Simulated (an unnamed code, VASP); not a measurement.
SrGaGe: VASP beside the unnamed code

```
Sr Ga Ge
1.0
     4.26941    0.00000    0.00000
    -2.13470    3.69741    0.00000
     0.00000    0.00000    4.71169
Sr Ga Ge
1 1 1
Direct
  0.00000 0.00000 0.00000
  0.33333 0.66667 0.50000
  0.66667 0.33333 0.50000
```

Alike in both runs: task single point; functional LDA; k mesh 6 × 6 × 5; no spin polarisation.

|  | VASP | unnamed code |
| --- | --- | --- |
| version | VASP 6.6.1 | unnamed code |
| potentials or method | VASP PAW LDA potentials, release 64 (Sr_sv, Ga_d, Ge_d), cutoff 500 eV | plane waves, PAW |
| occupations | methfessel-paxton of order 1, width 0.05 eV | cold, width 0.05 eV |
| valence electrons in the cell | 37 | 37 |

|  | VASP | unnamed code | unnamed code less VASP |
| --- | --- | --- | --- |
| gap on the k mesh at the Fermi level (eV) | none | none | - |
| pressure (GPa) | -2.5 | -2.7 | -0.12 |
| traceless stress, the component that is largest in VASP (GPa) | -1.26 | -1.26 | -0.009 |

LDA's correlation is that of Perdew and Zunger in VASP and of Perdew and Wang (1992) in the unnamed code. A gap of «none» marks a metal or a gap that the smearing closes.
